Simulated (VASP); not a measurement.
Wanted: the native input for a VASP 6.6.1 run.

- Task: single point
- Functional: r2SCAN
- Potentials or basis: VASP PAW PBE potentials, release 64 (Ta_pv, N)
- Cutoff: 520 eV
- k mesh: 12 × 12 × 8
- Occupations: gaussian, width 0.1 eV
- Spin: no spin polarisation
- Dipole correction: no
- Further INCAR settings: ALGO = Normal; EDIFF = 1e-06; NBANDS = 50

Crystal: Ta2N.

```
Ta N
1.0
     5.29092    0.00000    0.00000
    -2.64546    4.58207    0.00000
     0.00000    0.00000    4.93032
Ta N
6 3
Direct
  0.66675 0.66675 0.75334
  0.00000 0.33325 0.75334
  0.33325 0.00000 0.75334
  0.33325 0.33325 0.24666
  0.00000 0.66675 0.24666
  0.66675 0.00000 0.24666
  0.66667 0.33333 0.50000
  0.33333 0.66667 0.50000
  0.00000 0.00000 0.00000
```

These files were run (other wordings do the same):

POSCAR

```
Ta2N
1.0
    5.2909230924      0.0000000000      0.0000000000
   -2.6454615462      4.5820738075      0.0000000000
    0.0000000000      0.0000000000      4.9303224628
Ta N
6 3
Direct
    0.6667482991      0.6667482991      0.7533371953
    0.0000000000      0.3332517009      0.7533371953
    0.3332517009      0.0000000000      0.7533371953
    0.3332517009      0.3332517009      0.2466628047
    0.0000000000      0.6667482991      0.2466628047
    0.6667482991      0.0000000000      0.2466628047
    0.6666666667      0.3333333333      0.5000000000
    0.3333333333      0.6666666667      0.5000000000
    0.0000000000      0.0000000000      0.0000000000
```

INCAR.step1

```
SYSTEM = Ta2N
ALGO = Normal
EDIFF = 1E-4
ENCUT = 520
GGA = PE
ISMEAR = 0
KPAR = 4
LASPH = .True.
LCHARG = .False.
LREAL = .False.
LWAVE = .True.
NBANDS = 50
NELM = 60
PREC = Accurate
SIGMA = 0.1
```

INCAR.step2

```
SYSTEM = Ta2N
ALGO = Normal
EDIFF = 1E-6
ENCUT = 520
ISIF = 2
ISMEAR = 0
ISTART = 1
KPAR = 4
LASPH = .True.
LCHARG = .False.
LMIXTAU = .True.
LREAL = .False.
LWAVE = .False.
METAGGA = R2SCAN
NBANDS = 50
NELM = 60
PREC = Accurate
SIGMA = 0.1
```

KPOINTS

```
k-points
0
Gamma
  12 12 8
  0 0 0
```

Potentials or basis: VASP PAW PBE potentials, release 64 (Ta_pv, N).

Launch:

```console
$ cat potpaw_PBE.64/Ta_pv/POTCAR potpaw_PBE.64/N/POTCAR > POTCAR
$ cp INCAR.step1 INCAR
$ mpirun -np 4 vasp_std > vasp.out
$ cp INCAR.step2 INCAR
$ mpirun -np 4 vasp_std > vasp.out
```

It gave:

```
Pressure               : 1.2 GPa
Largest force          : 0.023 eV/Å
Band gap on the k mesh : zero (an odd number of electrons rules out a gap without spin polarisation)
```

Caveat: the PAW data sets were made with another functional, which shifts forces and pressure a little; spin-orbit coupling is left out, which moves the levels of the heavy elements.

It took 29 min on 4 MPI ranks on Oxide Virtual Turin-like Processor (shared host), peak memory 0.64 GiB a rank.
